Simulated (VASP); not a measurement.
# BaZrO3 (Pm-3m) in VASP: single point with PBE

Aim: the single point of BaZrO3 with PBE.

Program: VASP 6.6.1. These are calculated values, not measurements. Logs are shortened: lines on timing, memory, paths and dates and some standing lists are left out, and cuts for length are marked.

## 1. The cell of the first run

Symmetry: Pm-3m, No. 221, cubic system. The conventional cell has a = 4.227 Å, b = 4.227 Å, c = 4.227 Å, α = 90.00°, β = 90.00°, γ = 90.00°. Ba (site symmetry m-3m) has 12 O at 2.99 Å and 8 Zr at 3.66 Å within 3.9 Å. Within 2.8 Å of Zr (site symmetry m-3m) lie 6 O at 2.11 Å. O (site symmetry 4/mmm) has 2 Zr at 2.11 Å within 2.8 Å.

## 2. Single point, PBE

INCAR reads:

```
  ALGO = Normal
  EDIFF = 1E-6
  ENCUT = 600
  GGA = PE
  GGA_COMPAT = F
  ISIF = 2
  ISMEAR = 0
  LASPH = T
  LCHARG = F
  LREAL = F
  LWAVE = F
  NBANDS = 28
  NELM = 120
  PREC = Accurate
  SIGMA = 0.1
```

KPOINTS reads:

```
k-points
0
Gamma
  4 4 4
```

POSCAR reads:

```
BaZrO3
1.0
    4.2267269579      0.0000000000      0.0000000000
    0.0000000000      4.2267269579      0.0000000000
    0.0000000000      0.0000000000      4.2267269579
Ba Zr O
1 1 3
Direct
    0.5000000000      0.5000000000      0.5000000000
    0.0000000000      0.0000000000      0.0000000000
    0.5000000000      0.0000000000      0.0000000000
    0.0000000000      0.5000000000      0.0000000000
    0.0000000000      0.0000000000      0.5000000000
```

Potentials or basis: VASP PAW PBE potentials, release 64 (Ba_sv, Zr_sv, O).

The run is started by

```bash
$ cat potpaw_PBE.64/Ba_sv/POTCAR potpaw_PBE.64/Zr_sv/POTCAR potpaw_PBE.64/O/POTCAR > POTCAR
$ mpirun -np 1 vasp_std > vasp.out
```

OUTCAR:

```text
EDIFF = 1E-6
   ENCUT = 600
   GGA = PE
   ISIF = 2
   ISMEAR = 0
   LASPH = T
   LREAL = F
   NELM = 120
   PREC = Accurate

 ion  position               nearest neighbor table
   1  0.500  0.500  0.500-   3 2.99   4 2.99   5 2.99   3 2.99   4 2.99   3 2.99   5 2.99   3 2.99
                             4 2.99   5 2.99   4 2.99   5 2.99   2 3.66   2 3.66   2 3.66   2 3.66
   2  0.000  0.000  0.000-   3 2.11   4 2.11   5 2.11   5 2.11   4 2.11   3 2.11   1 3.66   1 3.66
                             1 3.66   1 3.66   1 3.66   1 3.66   1 3.66   1 3.66
   3  0.500  0.000  0.000-   2 2.11   2 2.11   1 2.99   1 2.99   1 2.99   1 2.99
   4  0.000  0.500  0.000-   2 2.11   2 2.11   1 2.99   1 2.99   1 2.99   1 2.99
   5  0.000  0.000  0.500-   2 2.11   2 2.11   1 2.99   1 2.99   1 2.99   1 2.99

  LATTYP: Found a simple cubic cell.
 ALAT       =     4.2267269579

  Lattice vectors:

 A1 = (   4.2267269579,   0.0000000000,   0.0000000000)
 A2 = (   0.0000000000,   4.2267269579,   0.0000000000)
 A3 = (   0.0000000000,   0.0000000000,   4.2267269579)

Analysis of symmetry for initial positions (statically):
=====================================================================
 Subroutine PRICEL returns:
 Original cell was already a primitive cell.

 Routine SETGRP: Setting up the symmetry group for a
 simple cubic supercell.

 Subroutine GETGRP returns: Found 48 space group operations
 (whereof 48 operations were pure point group operations)
 out of a pool of 48 trial point group operations.

The static configuration has the point symmetry O_h .

Analysis of symmetry for dynamics (positions and initial velocities):
=====================================================================
 Subroutine PRICEL returns:
 Original cell was already a primitive cell.

 Routine SETGRP: Setting up the symmetry group for a
 simple cubic supercell.

 Subroutine GETGRP returns: Found 48 space group operations
 (whereof 48 operations were pure point group operations)
 out of a pool of 48 trial point group operations.

The dynamic configuration has the point symmetry O_h .

 Subroutine INISYM returns: Found 48 space group operations
 (whereof 48 operations are pure point group operations),
 and found     1 'primitive' translations

----------------------------------------------------------------------------------------

                                     Primitive cell

  volume of cell :      75.5114

  direct lattice vectors                    reciprocal lattice vectors
     4.226726958  0.000000000  0.000000000     0.236589685  0.000000000  0.000000000
     0.000000000  4.226726958  0.000000000     0.000000000  0.236589685  0.000000000
     0.000000000  0.000000000  4.226726958     0.000000000  0.000000000  0.236589685

  length of vectors
     4.226726958  4.226726958  4.226726958     0.236589685  0.236589685  0.236589685

  position of ions in fractional coordinates (direct lattice)
     0.500000000  0.500000000  0.500000000
     0.000000000  0.000000000  0.000000000
     0.500000000  0.000000000  0.000000000
     0.000000000  0.500000000  0.000000000
     0.000000000  0.000000000  0.500000000

  ion indices of the primitive-cell ions
   primitive index   ion index
                 1           1
                 2           2
                 3           3
                 4           4
                 5           5

----------------------------------------------------------------------------------------

 KPOINTS: k-points

Automatic generation of k-mesh.
 Grid dimensions read from file:
 generate k-points for:    4    4    4

 Generating k-lattice:

  Cartesian coordinates                     Fractional coordinates (reciprocal lattice)
     0.059147421  0.000000000  0.000000000     0.250000000  0.000000000  0.000000000
     0.000000000  0.059147421  0.000000000     0.000000000  0.250000000  0.000000000
     0.000000000  0.000000000  0.059147421     0.000000000  0.000000000  0.250000000

  Length of vectors
     0.059147421  0.059147421  0.059147421

  Shift w.r.t. Gamma in fractional coordinates (k-lattice)
     0.000000000  0.000000000  0.000000000

 Subroutine IBZKPT returns following result:
 ===========================================

 Found     10 irreducible k-points:

 Following reciprocal coordinates:
            Coordinates               Weight
  0.000000  0.000000  0.000000      1.000000
  0.250000  0.000000  0.000000      6.000000
  0.500000  0.000000  0.000000      3.000000
  0.250000  0.250000  0.000000     12.000000
  0.500000  0.250000  0.000000     12.000000
  0.500000  0.500000  0.000000      3.000000
  0.250000  0.250000  0.250000      8.000000
  0.500000  0.250000  0.250000     12.000000
  0.500000  0.500000  0.250000      6.000000
  0.500000  0.500000  0.500000      1.000000
   k-points           NKPTS =     10   k-points in BZ     NKDIM =     10   number of bands    NBANDS=     28
   number of dos      NEDOS =    301   number of ions     NIONS =      5
   total plane-waves  NPLWV =  46656
   dimension x,y,z NGX =    36 NGY =   36 NGZ =   36
   dimension x,y,z NGXF=    72 NGYF=   72 NGZF=   72
   ions per type =               1   1   3
   NGX,Y,Z   is equivalent  to a cutoff of  14.16, 14.16, 14.16 a.u.
   NGXF,Y,Z  is equivalent  to a cutoff of  28.32, 28.32, 28.32 a.u.
 SYSTEM =  unknown system
   PREC   = accura    normal or accurate (medium, high low for compatibility)
   ISTART =      0    job   : 0-new  1-cont  2-samecut
   ICHARG =      2    charge: 1-file 2-atom 10-const
   ISPIN  =      1    spin polarized calculation?
   LNONCOLLINEAR =      F non collinear calculations
   LSORBIT =      F    spin-orbit coupling
   LASPH  =      T    aspherical Exc in radial PAW
   ENCUT  =  600.0 eV  44.10 Ry    6.64 a.u.   8.44  8.44  8.44*2*pi/ulx,y,z
   NELM   =    120;   NELMIN=  2; NELMDL= -5     # of ELM steps
   EDIFF  = 0.1E-05   stopping-criterion for ELM
   LREAL  =      F    real-space projection
   EDIFFG = 0.1E-04   stopping-criterion for IOM
   NSW    =      0    number of steps for IOM
   IBRION =     -1    ionic relax: 0-MD 1-quasi-New 2-CG
   NFREE  =      0    steps in history (QN), initial steepest desc. (CG)
   ISIF   =      2    stress and relaxation
   ISYM   =      2    0-nonsym 1-usesym 2-fastsym
   POTIM  = 0.5000    time-step for ionic-motion
   TEBEG  =    0.0;   TEEND  =   0.0 temperature during run
   PSTRESS=    0.0 pullay stress
   NELECT =      40.0000    total number of electrons
   NUPDOWN=      -1.0000    fix difference up-down
   EMIN   =  10.00;   EMAX   =-10.00  energy-range for DOS
   EFERMI =   0.00;   METHOD = LEGACY
   ISMEAR =     0;   SIGMA  =   0.10  broadening in eV -4-tet -1-fermi 0-gaus
   EFERMI_NEDOS =   21; number of points for ismear=-14 and -15
   IALGO  =     38    algorithm
   IMIX   =      4    mixing-type and parameters
     AMIX     =   0.40;   BMIX     =  1.00
     AMIX_MAG =   1.60;   BMIX_MAG =  1.00
  volume/ion in A,a.u.               =      15.10       101.92
  Fermi-wavevector in a.u.,A,eV,Ry     =   1.324618  2.503165 23.872955  1.754613
  Thomas-Fermi vector in A             =   2.454139
   LORBIT       =      0    0 simple, 1 ext, 2 COOP (PROOUT), +10 PAW based schemes
   GGA     = PE    functional components
   LHFCALC =     F    Hartree Fock is set to
   AEXX    =    0.0000 exact exchange contribution
   IVDW    =     0    specifies the selected vdW correction
   LEPSILON=     F    determine dielectric tensor
   LRPA    =     F    only Hartree local field effects (RPA)
 non-spin polarized calculation
 Gauss-broadening in eV      SIGMA  =   0.10
  energy-cutoff  :      600.00
  volume of cell :       75.51
 maximum number of plane-waves:      2560
 NGX is ok and might be reduce to    36
   NGX = 17   NGY = 17   NGZ = 17

 number of electron      40.0000022 magnetization

 Free energy of the ion-electron system (eV)
  ---------------------------------------------------
  ext. energy  EPLUGINS =         0.00000000
  ---------------------------------------------------
  free energy    TOTEN  =       -41.72105499 eV

  energy without entropy =      -41.72105499  energy(sigma->0) =      -41.72105499

 E-fermi :   4.0904     XC(G=0): -10.6441

 val. band max:        3.6125394132   @ k =   0.5000   0.5000   0.5000
 cond. band min:       6.7403889195   @ k =   0.0000   0.0000   0.0000
 fundamental gap:      3.1278495063
 Fermi energy:         4.0904012969

 k-point     1 :       0.0000    0.0000    0.0000
  band No.  band energies     occupation
      1     -43.5745      2.00000
      2     -21.7825      2.00000
      3     -21.7016      2.00000
      4     -21.7016      2.00000
      5     -21.7016      2.00000
      6     -12.7149      2.00000
[... 20 lines left out ...]
     27      10.7883      0.00000
     28      10.7883      0.00000

 k-point     2 :       0.2500    0.0000    0.0000
  band No.  band energies     occupation
      1     -43.5731      2.00000
      2     -21.9348      2.00000
      3     -21.6986      2.00000
      4     -21.6986      2.00000
      5     -21.6337      2.00000
      6     -12.7542      2.00000
[... 20 lines left out ...]
     27      10.7873      0.00000
     28      11.3744      0.00000

 k-point     3 :       0.5000    0.0000    0.0000
  band No.  band energies     occupation
      1     -43.5717      2.00000
      2     -22.0496      2.00000
      3     -21.6956      2.00000
      4     -21.6956      2.00000
      5     -21.5981      2.00000
      6     -12.8567      2.00000
[... 20 lines left out ...]
     27      10.8200      0.00000
     28      11.9659      0.00000

 k-point     4 :       0.2500    0.2500    0.0000
  band No.  band energies     occupation
      1     -43.5717      2.00000
      2     -21.9257      2.00000
      3     -21.8110      2.00000
      4     -21.6957      2.00000
      5     -21.6197      2.00000
      6     -12.6426      2.00000
[... 144 lines left out ...]
     27      11.0979      0.00000
     28      12.2200      0.00000

 k-point     9 :       0.5000    0.5000    0.2500
  band No.  band energies     occupation
      1     -43.5674      2.00000
      2     -21.9116      2.00000
      3     -21.9116      2.00000
      4     -21.8015      2.00000
      5     -21.6844      2.00000
      6     -12.0790      2.00000
[... 20 lines left out ...]
     27      11.5742      0.00000
     28      12.8253      0.00000

 k-point    10 :       0.5000    0.5000    0.5000
  band No.  band energies     occupation
      1     -43.5660      2.00000
      2     -21.9075      2.00000
      3     -21.9075      2.00000
      4     -21.9075      2.00000
      5     -21.6683      2.00000
      6     -11.5735      2.00000
[... 20 lines left out ...]
     27      12.5899      0.00000
     28      12.5899      0.00000

------------------------ aborting loop because EDIFF is reached ----------------------------------------

  FORCE on cell =-STRESS in cart. coord.  units (eV):
  Direction    XX          YY          ZZ          XY          YZ          ZX
  --------------------------------------------------------------------------------------
  -------------------------------------------------------------------------------------
  Total        0.4047471      0.4047471      0.4047471     -0.0000000      0.0000000     -0.0000000
  in kB        8.5877970      8.5877970      8.5877970     -0.0000000      0.0000000     -0.0000000
  external PRESSURE =       8.5877970 kB  Pullay stress =       0.0000000 kB

 VOLUME and BASIS-vectors are now :
 -----------------------------------------------------------------------------
  energy-cutoff  :      600.00
  volume of cell :       75.51
      direct lattice vectors                 reciprocal lattice vectors
     4.226726958  0.000000000  0.000000000     0.236589685  0.000000000  0.000000000
     0.000000000  4.226726958  0.000000000     0.000000000  0.236589685  0.000000000
     0.000000000  0.000000000  4.226726958     0.000000000  0.000000000  0.236589685

 POSITION                                       TOTAL-FORCE (eV/Angst)
 -----------------------------------------------------------------------------------
      2.11336      2.11336      2.11336         0.000000      0.000000      0.000000
      0.00000      0.00000      0.00000         0.000000      0.000000      0.000000
      2.11336      0.00000      0.00000         0.000000      0.000000      0.000000
      0.00000      2.11336      0.00000         0.000000      0.000000      0.000000
      0.00000      0.00000      2.11336         0.000000      0.000000      0.000000
 -----------------------------------------------------------------------------------
    total drift:                                0.000000      0.000000     -0.000000

  FREE ENERGIE OF THE ION-ELECTRON SYSTEM (eV)
  ---------------------------------------------------
  free  energy   TOTEN  =       -41.7210549938 eV

  energy  without entropy=      -41.7210549938  energy(sigma->0) =      -41.72105499
```

Wall time 23 s (1 thread of Intel Xeon (Emerald Rapids), shared host); peak memory 0.21 GiB.

Results:

| Quantity | Value |
| --- | --- |
| Free energy | -41.7211 eV |
| Pressure | 0.9 GPa |
| Band gap on the k mesh | 3.13 eV (least direct gap 3.38 eV) |

Caveat: spin-orbit coupling is left out, which moves the levels of the heavy elements. A k mesh can miss the band edges.
